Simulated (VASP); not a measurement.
Wanted: the native input for a VASP 6.6.1 run.

```yaml
Task: single point
Functional: PBE
Potentials_or_basis: VASP PAW PBE potentials, release 64 (C, Y_sv)
Cutoff: 520 eV
k_mesh: 2 × 3 × 2
Occupations: gaussian, width 0.1 eV
Spin: no spin polarisation
Dipole_correction: no
Further_INCAR_settings: ALGO = Normal; EDIFF = 1e-07; NBANDS = 64
```

The structure of Y2C lies in POSCAR:

```
Y2C
1.0
    7.2654370000     -1.3946100000      0.4979000000
    0.2424410000      5.2953930000      0.1525580000
   -1.5186250000     -1.0985390000      7.1072350000
C Y
4 8
Direct
    0.6115704279      0.9643397444      0.7345143845
    0.5352978740      0.1521175763      0.6882136914
    0.8523743905      0.0676482500      0.2913544450
    0.6899523404      0.9845502980      0.2451386095
    0.8011433200      0.6972046357      0.4118852966
    0.8590293566      0.2424708024      0.6473919074
    0.2120751145      0.0559009713      0.4549747771
    0.3275552268      0.0359447333      0.0537119704
    0.3315067110      0.5002728966      0.8157252681
    0.7280323626      0.2853962709      0.0465638469
    0.9059158159      0.7975588307      0.8864757582
    0.1554412636      0.5296514808      0.2150681980
```

One way to write it, as run:

INCAR

```
SYSTEM = Y2C
ALGO = Normal
EDIFF = 1E-7
ENCUT = 520
GGA = PE
ISIF = 2
ISMEAR = 0
LASPH = .TRUE.
LCHARG = .TRUE.
LELF = .TRUE.
LREAL = .FALSE.
LVHAR = .TRUE.
LWAVE = .FALSE.
NBANDS = 64
NELM = 100
PREC = Accurate
SIGMA = 0.1
```

KPOINTS

```
k-points
0
G
  2 3 2
  0 0 0
```

Potentials or basis: VASP PAW PBE potentials, release 64 (C, Y_sv).

Command:

```sh
$ cat potpaw_PBE.64/C/POTCAR potpaw_PBE.64/Y_sv/POTCAR > POTCAR
$ mpirun -np 1 vasp_std > vasp.out
```

It gave:

```yaml
Pressure: 6.9 GPa
Largest_force: 10.006 eV/Å
Band_gap_on_the_k_mesh: zero (bands 52 and 53 overlap by 0.02 eV)
```

Caveat: the k points lie up to 0.43 Å⁻¹ apart.

It took 3.4 min on 1 thread of Intel(R) Xeon(R) Platinum 8488C (Sapphire Rapids), with other jobs on the host, peak memory 0.39 GiB.
